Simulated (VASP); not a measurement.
# LuAg3O3 (I4mm) in VASP: single point with PBE

Aim: the single point of LuAg3O3 with PBE.

Program: VASP 6.6.1. These are calculated values, not measurements. Logs are shortened: lines on timing, memory, paths and dates and some standing lists are left out, and cuts for length are marked.

### 1 The cell of the first run

It takes space group I4mm (No. 107, tetragonal). The conventional cell has a = 4.543 Å, b = 4.543 Å, c = 9.886 Å, α = 90.00°, β = 90.00°, γ = 90.00°. Within 2.8 Å of Lu (site symmetry 4mm) lie 5 O at 2.13 to 2.29 Å. Within 3.3 Å of Ag (site symmetry 4mm) lie 4 O at 2.44 Å and 4 Ag at 2.88 Å and 4 Lu at 3.28 Å. Within 3.0 Å of Ag (site symmetry 2mm) lie 4 O at 2.28 to 2.67 Å and 2 Ag at 2.88 Å. O (site symmetry 2mm) has 4 Ag at 2.28 to 2.67 Å and 2 Lu at 2.29 Å within 3.0 Å. O (site symmetry 4mm) has 1 Lu at 2.13 Å and 4 Ag at 2.29 Å within 2.8 Å.

The cell was generated, and may not be a known phase.

### 2 Single point, PBE, collinear spin

INCAR

```
PREC     = Accurate       # precision mode
ENCUT    = 520            # plane-wave cutoff, eV
EDIFF    = 1E-6           # SCF threshold, eV
ISMEAR   = 0              # smearing method
SIGMA    = 0.1            # smearing width, eV
LREAL    = F              # projectors in reciprocal space
LASPH    = T              # aspherical terms in the spheres
NELM     = 150            # most SCF steps
ALGO     = Normal         # electronic algorithm
ISIF     = 2              # what is computed and relaxed
LWAVE    = F              # write WAVECAR
LCHARG   = T              # write CHGCAR
ISPIN    = 2              # spin polarisation
MAGMOM   = 0 1 1 1 0 0 0  # initial moments
LORBIT   = 11             # projections on sites
LMAXMIX  = 4              # l up to which the mixer works
GGA      = PE             # functional
LELF     = T              # ELF
LVHAR    = T            
NBANDS   = 51             # bands
```

KPOINTS

```
regular mesh
0
Gamma
  6 6 6
```

POSCAR

```
LuAg3O3
1.0
   -2.2715247554      2.2715247554      4.9428801289
    2.2715247554     -2.2715247554      4.9428801289
    2.2715247554      2.2715247554     -4.9428801289
Lu Ag O
1 3 3
Direct
    0.6597464194      0.6597464194      0.0000000000
    0.0948480138      0.0948480138      0.0000000000
    0.9157174332      0.4157174332      0.5000000000
    0.4157174332      0.9157174332      0.5000000000
    0.6854892235      0.1854892235      0.5000000000
    0.1854892235      0.6854892235      0.5000000000
    0.4444711134      0.4444711134      0.0000000000
```

Potentials or basis: VASP PAW PBE potentials, release 64 (Lu, Ag, O).

Command:

```console
> cat potpaw_PBE.64/Lu/POTCAR potpaw_PBE.64/Ag/POTCAR potpaw_PBE.64/O/POTCAR > POTCAR
> mpirun -np 1 vasp_std > vasp.out
```

OUTCAR:

```text
PREC = Accurate
   ENCUT = 520
   EDIFF = 1E-6
   ISMEAR = 0
   LREAL = F
   LASPH = T
   NELM = 150
   ISIF = 2
   ISPIN = 2
   LORBIT = 11
   GGA = PE

 ion  position               nearest neighbor table
   1  0.660  0.660  0.000-   7 2.13   5 2.29   6 2.29   5 2.29   6 2.29   2 3.28   2 3.28   2 3.28
                             2 3.28   4 3.31   3 3.31   3 3.31   4 3.31   4 3.40   3 3.40   4 3.40
   2  0.095  0.095  0.000-   5 2.44   6 2.44   5 2.44   6 2.44   3 2.88   4 2.88   3 2.88   4 2.88
                             1 3.28   1 3.28   1 3.28   1 3.28
   3  0.916  0.416  0.500-   5 2.28   7 2.29   7 2.29   6 2.67   2 2.88   2 2.88   4 3.21   4 3.21
                             4 3.21   4 3.21   1 3.31   1 3.31   1 3.40   1 3.40
   4  0.416  0.916  0.500-   6 2.28   7 2.29   7 2.29   5 2.67   2 2.88   2 2.88   3 3.21   3 3.21
                             3 3.21   3 3.21   1 3.31   1 3.31   1 3.40   1 3.40
   5  0.685  0.185  0.500-   3 2.28   1 2.29   1 2.29   2 2.44   2 2.44   4 2.67
   6  0.185  0.685  0.500-   4 2.28   1 2.29   1 2.29   2 2.44   2 2.44   3 2.67
   7  0.444  0.444  0.000-   1 2.13   3 2.29   4 2.29   4 2.29   3 2.29

  LATTYP: Found a body centered tetragonal cell.
 ALAT       =     4.5430495108
 C/A-ratio  =     2.1760186047

  Lattice vectors:

 A1 = (  -2.2715247554,   2.2715247554,   4.9428801289)
 A2 = (   2.2715247554,  -2.2715247554,   4.9428801289)
 A3 = (   2.2715247554,   2.2715247554,  -4.9428801289)

Analysis of symmetry for initial positions (statically):
=====================================================================
 Subroutine PRICEL returns:
 Original cell was already a primitive cell.

 Routine SETGRP: Setting up the symmetry group for a
 body centered tetragonal supercell.

 Subroutine GETGRP returns: Found  8 space group operations
 (whereof  8 operations were pure point group operations)
 out of a pool of 16 trial point group operations.

The static configuration has the point symmetry C_4v.

Analysis of symmetry for dynamics (positions and initial velocities):
=====================================================================
 Subroutine PRICEL returns:
 Original cell was already a primitive cell.

 Routine SETGRP: Setting up the symmetry group for a
 body centered tetragonal supercell.

 Subroutine GETGRP returns: Found  8 space group operations
 (whereof  8 operations were pure point group operations)
 out of a pool of 16 trial point group operations.

The dynamic configuration has the point symmetry C_4v.

Analysis of structural, dynamic, and magnetic symmetry:
[... 168 lines left out ...]
  free energy    TOTEN  =       -35.33428051 eV

  energy without entropy =      -35.32533499  energy(sigma->0) =      -35.32980775

 E-fermi :   4.9450     XC(G=0): -11.5173

 val. band max:        4.8273432716   @ k =   0.3333   0.3333   0.1667
 cond. band min:       4.9549456195   @ k =   0.5000   0.5000   0.1667
 fundamental gap:      0.1276023479
 Fermi energy:         4.9449668177

 spin component 1

 k-point     1 :       0.0000    0.0000    0.0000
  band No.  band energies     occupation
      1     -49.9851      1.00000
      2     -20.9901      1.00000
      3     -20.6894      1.00000
      4     -20.6894      1.00000
      5     -12.9606      1.00000
      6     -12.4768      1.00000
[... 1261 lines left out ...]
     49      13.8429      0.00000
     50      15.0723      0.00000

 [... further k-points ...]

 spin component 2

 k-point     1 :       0.0000    0.0000    0.0000
  band No.  band energies     occupation
      1     -49.9851      1.00000
      2     -20.9901      1.00000
      3     -20.6894      1.00000
      4     -20.6894      1.00000
      5     -12.9606      1.00000
      6     -12.4768      1.00000
[... 1261 lines left out ...]
     49      13.8428      0.00000
     50      15.0722      0.00000

 [... further k-points ...]

 [bands above 50 left out]

------------------------ aborting loop because EDIFF is reached ----------------------------------------

  FORCE on cell =-STRESS in cart. coord.  units (eV):
  Direction    XX          YY          ZZ          XY          YZ          ZX
  --------------------------------------------------------------------------------------
  -------------------------------------------------------------------------------------
  Total       -0.3388875     -0.3388875      3.6350225      0.0000000     -0.0000000      0.0000000
  in kB       -5.3221997     -5.3221997     57.0877166      0.0000000     -0.0000000      0.0000000
  external PRESSURE =      15.4811057 kB  Pullay stress =       0.0000000 kB

 VOLUME and BASIS-vectors are now :
 -----------------------------------------------------------------------------
  energy-cutoff  :      520.00
  volume of cell :      102.02
      direct lattice vectors                 reciprocal lattice vectors
    -2.271524755  2.271524755  4.942880129     0.000000000  0.220116465  0.101155599
     2.271524755 -2.271524755  4.942880129     0.220116465  0.000000000  0.101155599
     2.271524755  2.271524755 -4.942880129     0.220116465  0.220116465  0.000000000

 POSITION                                       TOTAL-FORCE (eV/Angst)
 -----------------------------------------------------------------------------------
      0.00000      0.00000      6.52209        -0.000000     -0.000000      0.095384
      0.00000      0.00000      0.93764        -0.000000     -0.000000      0.113395
      0.00000      2.27152      4.10968         0.000000      0.000000      0.010171
      2.27152      0.00000      4.10968         0.000000      0.000000      0.010171
      0.00000      2.27152      1.83370         0.000000      0.000000     -0.079556
      2.27152      0.00000      1.83370         0.000000      0.000000     -0.079556
      0.00000      0.00000      4.39393        -0.000000     -0.000000     -0.070010
 -----------------------------------------------------------------------------------
    total drift:                                0.000001      0.000001     -0.001560

  FREE ENERGIE OF THE ION-ELECTRON SYSTEM (eV)
  ---------------------------------------------------
  free  energy   TOTEN  =       -35.3342805122 eV

  energy  without entropy=      -35.3253349868  energy(sigma->0) =      -35.32980775

 total charge

# of ion       s       p       d       f       tot
--------------------------------------------------
    1        2.223   6.110   0.834  14.126  23.293
    2        0.301   0.223   9.270   0.000   9.794
    3        0.320   0.240   9.218   0.000   9.778
    4        0.320   0.240   9.218   0.000   9.778
    5        1.570   3.370   0.000   0.000   4.939
    6        1.570   3.370   0.000   0.000   4.939
    7        1.581   3.341   0.000   0.000   4.922
--------------------------------------------------
tot          7.885  16.892  28.541  14.126  67.444

 magnetization (x)

# of ion       s       p       d       f       tot
--------------------------------------------------
    1        0.000  -0.000  -0.000   0.000   0.000
    2       -0.000  -0.000   0.000   0.000  -0.000
    3       -0.000  -0.000   0.000   0.000  -0.000
    4       -0.000  -0.000   0.000   0.000  -0.000
    5       -0.000  -0.000   0.000   0.000  -0.000
    6       -0.000  -0.000   0.000   0.000  -0.000
    7        0.000   0.000   0.000   0.000   0.000
--------------------------------------------------
tot         -0.000   0.000   0.000   0.000   0.000
```

Wall time 19 min (1 thread of Intel Xeon 8481C, shared host); peak memory 0.57 GiB.

What came out:

| Item | Value |
| --- | --- |
| Free energy | -35.3343 eV |
| Pressure | 1.5 GPa |
| Largest force | 0.113 eV/Å |
| Band gap on the k mesh | zero (filled and empty bands overlap) |
| Net moment | 0.00 μB per cell |
| Valence electrons inside the program's atomic spheres | Lu 23.29; Ag 9.79, 9.78 (each value once); O 4.94, 4.92 (each value once) |

Forces on the atoms (eV/Å):
```
Lu   0.000  0.000  0.095
Ag   0.000  0.000  0.113
Ag   0.000  0.000  0.010
Ag   0.000  0.000  0.010
O    0.000  0.000 -0.080
O    0.000  0.000 -0.080
O    0.000  0.000 -0.070
```

Levels at points of the mesh, in eV from the Fermi level:
Spin up:
```tsv
k point	band 34	band 35	band 36	band 37	band 38	band 39	band 40	band 41	band 42	band 43
(0.00, 0.00, 0.00)	-1.71	-1.71	-1.25	-1.25	-1.19	-0.55	3.93	3.93	4.44	4.78
(0.50, 0.00, 0.00)	-1.76	-1.73	-1.30	-1.25	-0.58	1.72	2.18	4.47	4.55	5.15
(0.50, 0.50, 0.00)	-2.03	-1.88	-1.15	-0.15	0.06	0.23	3.92	4.84	5.38	5.46
(0.50, 0.50, 0.50)	-2.13	-1.63	-1.34	-1.03	-1.03	1.30	2.58	4.62	4.62	4.72
```
Spin down:
```
           k point  band 36  band 37  band 38  band 39  band 40  band 41
(0.00, 0.00, 0.00)    -1.25    -1.25    -1.19    -0.55     3.93     3.93
(0.50, 0.00, 0.00)    -1.30    -1.25    -0.58     1.72     2.18     4.47
(0.50, 0.50, 0.00)    -1.15    -0.15     0.06     0.23     3.92     4.84
(0.50, 0.50, 0.50)    -1.34    -1.03    -1.03     1.30     2.58     4.62
```

Caveat: the stress differs along the axes, from -1 to 6 GPa; spin-orbit coupling is left out, which moves the levels of the heavy elements.

The gap in the log of VASP goes by the Fermi energy; the results here count the filled bands.